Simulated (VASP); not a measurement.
# NaH (Fm-3m) in VASP: further runs, part 2 of 2

VASP 6.6.1. The steps go on from the part before.

## Step 3: Single point, r2SCAN

Input file POSCAR:

```
NaH
1.0
    0.0000000000      2.3975116371      2.3975116371
    2.3975116371      0.0000000000      2.3975116371
    2.3975116371      2.3975116371      0.0000000000
Na H
1 1
Direct
    0.0000000000      0.0000000000      0.0000000000
    0.5000000000      0.5000000000      0.5000000000
```

Input file INCAR.step1:

```
ALGO = Normal
EDIFF = 1E-5
ENCUT = 550
GGA = PE
GGA_COMPAT = F
ISMEAR = 0
LASPH = T
LCHARG = F
LREAL = F
LWAVE = T
NBANDS = 11
NELM = 120
PREC = Accurate
SIGMA = 0.01
```

Input file INCAR.step2:

```
ALGO = Normal
EDIFF = 1E-6
ENCUT = 550
GGA_COMPAT = F
ISIF = 2
ISMEAR = 0
ISTART = 1
LASPH = T
LCHARG = F
LMIXTAU = T
LREAL = F
LWAVE = F
METAGGA = R2SCAN
NBANDS = 11
NELM = 120
PREC = Accurate
SIGMA = 0.01
```

Input file KPOINTS:

```
k-points
0
Gamma
  6 6 6
```

Potentials or basis: VASP PAW PBE potentials, release 64 (Na_pv, H).

Command:

```console
> cat potpaw_PBE.64/Na_pv/POTCAR potpaw_PBE.64/H/POTCAR > POTCAR
> cp INCAR.step1 INCAR
> mpirun -np 1 vasp_std > vasp.out
> cp INCAR.step2 INCAR
> mpirun -np 1 vasp_std > vasp.out
```

OUTCAR:

```text
EDIFF = 1E-6
   ENCUT = 550
   ISIF = 2
   ISMEAR = 0
   ISTART = 1
   LASPH = T
   LREAL = F
   METAGGA = R2SCAN
   NELM = 120
   PREC = Accurate

 ion  position               nearest neighbor table
   1  0.000  0.000  0.000-
   2  0.500  0.500  0.500-

  LATTYP: Found a face centered cubic cell.
 ALAT       =     4.7950232742

  Lattice vectors:

 A1 = (   0.0000000000,   2.3975116371,   2.3975116371)
 A2 = (   2.3975116371,   0.0000000000,   2.3975116371)
 A3 = (   2.3975116371,   2.3975116371,   0.0000000000)

Analysis of symmetry for initial positions (statically):
=====================================================================
 Subroutine PRICEL returns:
 Original cell was already a primitive cell.

 Routine SETGRP: Setting up the symmetry group for a
 face centered cubic supercell.

 Subroutine GETGRP returns: Found 48 space group operations
 (whereof 48 operations were pure point group operations)
 out of a pool of 48 trial point group operations.

The static configuration has the point symmetry O_h .
[... 159 lines left out ...]

 k-point     1 :       0.0000    0.0000    0.0000
  band No.  band energies     occupation
      1     -24.2389      2.00000
      2     -24.2389      2.00000
      3     -24.2389      2.00000
      4      -4.9973      2.00000
      5      10.2730      0.00000
      6      15.1478      0.00000
      7      15.1478      0.00000
      8      15.1478      0.00000
      9      16.1299      0.00000
     10      16.1299      0.00000
     11      16.1300      0.00000
[... 197 lines left out ...]
 k-point    16 :      -0.3333    0.5000    0.1667
  band No.  band energies     occupation
      1     -24.3102      2.00000
      2     -24.2841      2.00000
      3     -24.2728      2.00000
      4      -1.4267      2.00000
      5       4.4961      0.00000
      6       6.4364      0.00000
      7       8.3322      0.00000
      8      14.5810      0.00000
      9      15.1530      0.00000
     10      20.7804      0.00000
     11      20.8046      0.00000

------------------------ aborting loop because EDIFF is reached ----------------------------------------

  FORCE on cell =-STRESS in cart. coord.  units (eV):
  Direction    XX          YY          ZZ          XY          YZ          ZX
  --------------------------------------------------------------------------------------
  -------------------------------------------------------------------------------------
  Total       -0.0495612     -0.0495612     -0.0495612      0.0000000      0.0000000     -0.0000000
  in kB       -2.8809805     -2.8809805     -2.8809805      0.0000000      0.0000000     -0.0000000
  external PRESSURE =      -2.8809805 kB  Pullay stress =       0.0000000 kB

 VOLUME and BASIS-vectors are now :
 -----------------------------------------------------------------------------
  energy-cutoff  :      550.00
  volume of cell :       27.56
      direct lattice vectors                 reciprocal lattice vectors
     0.000000000  2.397511637  2.397511637    -0.208549561  0.208549561  0.208549561
     2.397511637  0.000000000  2.397511637     0.208549561 -0.208549561  0.208549561
     2.397511637  2.397511637  0.000000000     0.208549561  0.208549561 -0.208549561

 POSITION                                       TOTAL-FORCE (eV/Angst)
 -----------------------------------------------------------------------------------
      0.00000      0.00000      0.00000        -0.000000      0.000000     -0.000000
      2.39751      2.39751      2.39751         0.000000     -0.000000      0.000000
 -----------------------------------------------------------------------------------
    total drift:                               -0.000000     -0.000000     -0.000000

  FREE ENERGIE OF THE ION-ELECTRON SYSTEM (eV)
  ---------------------------------------------------
  free  energy   TOTEN  =        -7.6031668734 eV

  energy  without entropy=       -7.6031668734  energy(sigma->0) =       -7.60316687
```

OUTCAR.step1:

```text
EDIFF = 1E-5
   ENCUT = 550
   GGA = PE
   ISMEAR = 0
   LASPH = T
[... 434 lines left out ...]
 -----------------------------------------------------------------------------------
      0.00000      0.00000      0.00000        -0.000000      0.000000     -0.000000
      2.39751      2.39751      2.39751         0.000000      0.000000      0.000000
 -----------------------------------------------------------------------------------
    total drift:                               -0.000000     -0.000000     -0.000000

  FREE ENERGIE OF THE ION-ELECTRON SYSTEM (eV)
  ---------------------------------------------------
  free  energy   TOTEN  =        -5.0865214914 eV

  energy  without entropy=       -5.0865214914  energy(sigma->0) =       -5.08652149
```

OSZICAR.step1:

```text
N       E                     dE             d eps       ncg     rms          rms(c)
DAV:   1     0.398384963991E+02    0.39838E+02   -0.45235E+03   352   0.751E+02
DAV:   2    -0.399626249316E+01   -0.43835E+02   -0.41952E+02   364   0.198E+02
DAV:   3    -0.550605303992E+01   -0.15098E+01   -0.15067E+01   408   0.351E+01
DAV:   4    -0.551616769604E+01   -0.10115E-01   -0.10113E-01   434   0.283E+00
DAV:   5    -0.551625299554E+01   -0.85300E-04   -0.85299E-04   391   0.267E-01    0.321E+00
DAV:   6    -0.517577624600E+01    0.34048E+00   -0.32529E-01   394   0.282E+00    0.149E+00
DAV:   7    -0.508201131838E+01    0.93765E-01   -0.32437E-01   391   0.218E+00    0.349E-01
DAV:   8    -0.508658106875E+01   -0.45698E-02   -0.98891E-03   379   0.974E-01    0.676E-02
DAV:   9    -0.508653450281E+01    0.46566E-04   -0.11471E-03   417   0.362E-01    0.233E-02
DAV:  10    -0.508651852408E+01    0.15979E-04   -0.61084E-05   391   0.499E-02    0.426E-03
DAV:  11    -0.508652149141E+01   -0.29673E-05   -0.58923E-06   370   0.113E-02
   1 F= -.50865215E+01 E0= -.50865215E+01  d E =-.236676E-21
```

Wall time 23 s (1 thread of Intel Xeon Platinum 8259CL at 2.50GHz (Skylake/Cascade Lake), shared host); peak memory 0.15 GiB.

Results:

* Free energy: -7.6032 eV
* Pressure: -0.3 GPa
* Band gap on the k mesh: 4.46 eV (least direct gap 5.26 eV)

Levels at points of the mesh, in eV from the valence-band top:
| k point | band 1 | band 2 | band 3 | band 4 | band 5 | band 6 | band 7 | band 8 |
| --- | --- | --- | --- | --- | --- | --- | --- | --- |
| (0.00, 0.00, 0.00) | -22.81 | -22.81 | -22.81 | -3.57 | 11.70 | 16.57 | 16.57 | 16.57 |
| (0.50, 0.00, 0.00) | -22.91 | -22.82 | -22.82 | -0.80 | 4.46 | 11.90 | 14.10 | 14.10 |
| (0.50, 0.50, 0.00) | -22.90 | -22.84 | -22.84 | -0.13 | 5.29 | 10.84 | 11.58 | 11.58 |

Caveat: the PAW data sets were made with another functional, which shifts forces and pressure a little. A k mesh can miss the band edges.

## Step 4: Single point, PBE

Input file INCAR:

```
ALGO = Normal ; EDIFF = 1E-6
ENCUT = 500 ; GGA = PE
GGA_COMPAT = F ; ISIF = 2
ISMEAR = 0 ; LASPH = T
LCHARG = F ; LREAL = F
LWAVE = F ; NBANDS = 11
NELM = 120 ; PREC = Accurate
SIGMA = 0.01
```

Input file KPOINTS:

```
k-points
0
Gamma
  12 12 12
```

POSCAR is that of step 3.

Potentials or basis: VASP PAW PBE potentials, release 64 (Na_pv, H).

Command:

```console
> cat potpaw_PBE.64/Na_pv/POTCAR potpaw_PBE.64/H/POTCAR > POTCAR
> mpirun -np 1 vasp_std > vasp.out
```

OUTCAR:

```text
EDIFF = 1E-6
   ENCUT = 500
   GGA = PE
   ISIF = 2
   ISMEAR = 0
   LASPH = T
   LREAL = F
   NELM = 120
   PREC = Accurate

 ion  position               nearest neighbor table
   1  0.000  0.000  0.000-
   2  0.500  0.500  0.500-

  LATTYP: Found a face centered cubic cell.
 ALAT       =     4.7950232742

  Lattice vectors:

 A1 = (   0.0000000000,   2.3975116371,   2.3975116371)
 A2 = (   2.3975116371,   0.0000000000,   2.3975116371)
[... 520 lines left out ...]
 [... further k-points ...]

------------------------ aborting loop because EDIFF is reached ----------------------------------------

  FORCE on cell =-STRESS in cart. coord.  units (eV):
  Direction    XX          YY          ZZ          XY          YZ          ZX
  --------------------------------------------------------------------------------------
  -------------------------------------------------------------------------------------
  Total        0.0842889      0.0842889      0.0842889      0.0000000      0.0000000     -0.0000000
  in kB        4.8996914      4.8996914      4.8996914      0.0000000      0.0000000     -0.0000000
  external PRESSURE =       4.8996914 kB  Pullay stress =       0.0000000 kB

 VOLUME and BASIS-vectors are now :
 -----------------------------------------------------------------------------
  energy-cutoff  :      500.00
  volume of cell :       27.56
      direct lattice vectors                 reciprocal lattice vectors
     0.000000000  2.397511637  2.397511637    -0.208549561  0.208549561  0.208549561
     2.397511637  0.000000000  2.397511637     0.208549561 -0.208549561  0.208549561
     2.397511637  2.397511637  0.000000000     0.208549561  0.208549561 -0.208549561

 POSITION                                       TOTAL-FORCE (eV/Angst)
 -----------------------------------------------------------------------------------
      0.00000      0.00000      0.00000         0.000000     -0.000000     -0.000000
      2.39751      2.39751      2.39751         0.000000      0.000000      0.000000
 -----------------------------------------------------------------------------------
    total drift:                               -0.000000     -0.000000     -0.000000

  FREE ENERGIE OF THE ION-ELECTRON SYSTEM (eV)
  ---------------------------------------------------
  free  energy   TOTEN  =        -5.0861701731 eV

  energy  without entropy=       -5.0861701731  energy(sigma->0) =       -5.08617017
```

OSZICAR:

```text
N       E                     dE             d eps       ncg     rms          rms(c)
DAV:   1     0.372102265834E+02    0.37210E+02   -0.44374E+03  1590   0.715E+02
DAV:   2    -0.422826221032E+01   -0.41438E+02   -0.40759E+02  1635   0.193E+02
DAV:   3    -0.550741922656E+01   -0.12792E+01   -0.12777E+01  1942   0.326E+01
DAV:   4    -0.551535537803E+01   -0.79362E-02   -0.79355E-02  1834   0.258E+00
DAV:   5    -0.551542429152E+01   -0.68913E-04   -0.68913E-04  1830   0.246E-01    0.321E+00
DAV:   6    -0.517543768875E+01    0.33999E+00   -0.32519E-01  1841   0.280E+00    0.149E+00
DAV:   7    -0.508167044006E+01    0.93767E-01   -0.32217E-01  1788   0.217E+00    0.349E-01
DAV:   8    -0.508622787553E+01   -0.45574E-02   -0.99019E-03  1742   0.967E-01    0.675E-02
DAV:   9    -0.508618310893E+01    0.44767E-04   -0.11158E-03  1887   0.358E-01    0.231E-02
DAV:  10    -0.508616746748E+01    0.15641E-04   -0.60926E-05  1761   0.493E-02    0.425E-03
DAV:  11    -0.508617041855E+01   -0.29511E-05   -0.56779E-06  1790   0.108E-02    0.311E-03
DAV:  12    -0.508617017315E+01    0.24541E-06   -0.21114E-07  1096   0.309E-03
   1 F= -.50861702E+01 E0= -.50861702E+01  d E =-.405651-101
```

Wall time 20 s (1 thread of Intel Xeon Platinum 8259CL at 2.50GHz (Skylake/Cascade Lake), shared host); peak memory 0.16 GiB.

What came out:

```yaml
Free_energy: -5.0862 eV
Pressure: 0.5 GPa
Band_gap_on_the_k_mesh: 3.80 eV (least direct gap 4.67 eV)
```

A k mesh can miss the band edges. As with any semilocal functional, this PBE gap is likely too small.

## Step 5: Single point, PBE

Input file INCAR:

```
SYSTEM = NaH
PREC = Accurate ; ENCUT = 500
EDIFF = 1E-6 ; ISMEAR = 0
SIGMA = 0.01 ; LREAL = .False.
LASPH = .True. ; NELM = 120
ALGO = Normal ; ISIF = 2
LWAVE = .False. ; LCHARG = .False.
GGA = PE ; NBANDS = 11
GGA_COMPAT = .False.
```

Input file KPOINTS:

```
regular mesh
0
Gamma
  14 14 14
  0 0 0
```

POSCAR is that of step 4.

Command:

```console
> cat potpaw_PBE.64/Na_pv/POTCAR potpaw_PBE.64/H/POTCAR > POTCAR
> mpirun -np 1 vasp_std > vasp.out
```

It took 26 s on 1 thread of Intel Xeon Platinum 8259CL at 2.50GHz (Skylake/Cascade Lake), shared host; peak memory 0.16 GiB.

It converged, with:

```yaml
Free_energy: -5.0862 eV
Pressure: 0.5 GPa
Band_gap_on_the_k_mesh: 3.81 eV (least direct gap 4.67 eV)
```

Levels at points of the mesh, in eV from the valence-band top:
```tsv
k point	band 1	band 2	band 3	band 4	band 5	band 6	band 7	band 8
(0.00, 0.00, 0.00)	-22.05	-22.05	-22.05	-3.67	10.63	15.79	15.79	15.79
(0.50, 0.00, 0.00)	-22.15	-22.06	-22.06	-0.86	3.81	10.95	13.54	13.54
(0.50, 0.50, 0.00)	-22.14	-22.09	-22.09	-0.17	4.69	10.13	10.83	10.83
```

A k mesh can miss the band edges.

## Step 6: Single point, PBE

Input file INCAR:

```
SYSTEM = NaH
ALGO = Normal ; EDIFF = 1E-6
ENCUT = 500 ; GGA = PE
GGA_COMPAT = .False. ; ISIF = 2
ISMEAR = 0 ; LASPH = .True.
LCHARG = .False. ; LREAL = .False.
LWAVE = .False. ; NBANDS = 11
NELM = 120 ; PREC = Accurate
SIGMA = 0.01
```

Input file KPOINTS:

```
k-points
0
Gamma
  18 18 18
  0 0 0
```

POSCAR is that of step 5.

Potentials or basis: VASP PAW PBE potentials, release 64 (Na_pv, H).

Command:

```console
> cat potpaw_PBE.64/Na_pv/POTCAR potpaw_PBE.64/H/POTCAR > POTCAR
> mpirun -np 1 vasp_std > vasp.out
```

Wall time 47 s (1 thread of Intel Xeon Platinum 8259CL at 2.50GHz (Skylake/Cascade Lake), shared host); peak memory 0.18 GiB.

It converged, with:

| Item | Value |
| --- | --- |
| Free energy | -5.0862 eV |
| Pressure | 0.5 GPa |
| Band gap on the k mesh | 3.81 eV (least direct gap 4.67 eV) |

Levels at points of the mesh, in eV from the valence-band top:
```
           k point  band 1  band 2  band 3  band 4  band 5  band 6  band 7  band 8
(0.00, 0.00, 0.00)  -22.06  -22.06  -22.06   -3.68   10.63   15.78   15.78   15.78
(0.50, 0.00, 0.00)  -22.16  -22.07  -22.07   -0.86    3.80   10.95   13.53   13.53
(0.50, 0.50, 0.00)  -22.15  -22.09  -22.09   -0.18    4.69   10.13   10.82   10.82
```

## Step 7: Summary

```tsv
level	k mesh	cutoff (eV)	gap on the mesh (eV)	pressure (GPa)
PBE	8 × 8 × 8	500	3.80	0.5
r2SCAN	6 × 6 × 6	550	4.46	-0.3
PBE	12 × 12 × 12	500	3.80	0.5
PBE	14 × 14 × 14	500	3.81	0.5
PBE	18 × 18 × 18	500	3.81	0.5
```

Alike in all rows: task single point; potentials or basis VASP PAW PBE potentials, release 64 (Na_pv, H); no spin polarisation; cell as given; smearing gaussian 0.01 eV.

On the cell as given the gap runs from 3.80 eV (PBE) to 4.46 eV (r2SCAN); the meshes differ, which moves gaps too. The pressure there spans -0.3 GPa (r2SCAN) to 0.5 GPa (PBE); a positive pressure means that this level wants a larger cell, a negative one a smaller.

Caveats: the PAW data sets were made with another functional, which shifts forces and pressure a little (at least some runs).

Absolute energies hang on the potentials; compare differences alone.
